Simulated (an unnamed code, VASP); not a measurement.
**One calculation of Si, two programs**

INCAR

```
PREC     = Accurate       # precision mode
ENCUT    = 520            # plane-wave cutoff, eV
EDIFF    = 1E-6           # SCF threshold, eV
ISMEAR   = -1             # smearing method
SIGMA    = 0.02           # smearing width, eV
LREAL    = False          # projectors in reciprocal space
LASPH    = True           # aspherical terms in the spheres
NELM     = 60             # most SCF steps
ALGO     = Normal         # electronic algorithm
ISIF     = 2              # what is computed and relaxed
LWAVE    = False          # write WAVECAR
LCHARG   = False          # write CHGCAR
LDIPOL   = True         
IDIPOL   = 3            
DIPOL    = 0.5 0.5 0.500
GGA      = PE             # functional
NBANDS   = 26             # bands
```

The input KPOINTS:

```
Automatic mesh
0
Gamma
  9 9 1
```

POSCAR

```
Si
1.0
    3.8685410222      0.0000000000      0.0000000000
   -1.9342705111      3.3502548008      0.0000000000
    0.0000000000      0.0000000000     26.2656000000
Si
8
Direct
    0.8333333330      0.1666666670      0.3045806269
    0.1666666670      0.8333333330      0.3346451454
    0.1666666670      0.8333333330      0.4248387023
    0.5000000000      0.5000000000      0.4549032215
    0.5000000000      0.5000000000      0.5450967785
    0.8333333330      0.1666666670      0.5751612977
    0.8333333330      0.1666666670      0.6653548546
    0.1666666670      0.8333333330      0.6954193731
```

Input for the unnamed code:

```yaml
crystal:
  lattice:
    - [3.8685410222, 0.0, 0.0]
    - [-1.9342705111, 3.3502548008, 0.0]
    - [0.0, 0.0, 26.2656]
  atoms:
    - { symbol: Si, position: [0.833333333, 0.166666667, 0.3045806269] }
    - { symbol: Si, position: [0.166666667, 0.833333333, 0.3346451454] }
    - { symbol: Si, position: [0.166666667, 0.833333333, 0.4248387023] }
    - { symbol: Si, position: [0.5, 0.5, 0.4549032215] }
    - { symbol: Si, position: [0.5, 0.5, 0.5450967785] }
    - { symbol: Si, position: [0.833333333, 0.166666667, 0.5751612977] }
    - { symbol: Si, position: [0.833333333, 0.166666667, 0.6653548546] }
    - { symbol: Si, position: [0.166666667, 0.833333333, 0.6954193731] }
kpoints:
  mp_grid: { grid: [9, 9, 1] }
scf:
  occupations: { method: fermi_dirac, width: 0.02 }
hamiltonian:
  xc: pbe
  pseudopotentials: { kind: paw }
output:
  forces: true
  stress: true
  eigenvalues: true
  populations: true
efield:
  axis: 3
  amplitude: 0
  dipole_correction: true
```

Alike in both runs: task single point; functional PBE; k mesh 9 × 9 × 1; occupations fermi-dirac, width 0.02 eV; no spin polarisation.

|  | VASP | unnamed code |
| --- | --- | --- |
| version | VASP 6.6.1 | unnamed code |
| potentials or method | VASP PAW PBE potentials, release 64 (Si) | PAW with the unnamed code's default frozen-core files, scalar-relativistic |
| plane-wave cutoff (eV) | 520 | 420 |
| valence electrons in the cell | 32 | 32 |

VASP gave:

```
rms of the force components (eV/Å) : 0.288
```

Problem. Which values does the unnamed code return?

Solution. rms of the force components (eV/Å): 0.287.

Atom by atom the forces differ by 0.003 eV/Å (rms over components).

How long it took:

- unnamed code: 4.7 s of wall time on 3 threads of an Arm Neoverse V1, started by `dft run input.yaml --threads 3 --pin off --max-ram 8192MiB --backend cpu --events-out ev --progress --plain --runs-dir out`.

Each run was timed once on a host shared with other jobs, which can slow it. A time includes anything else that the run computed. The unnamed code was a development build. These times show the scale of the cost.
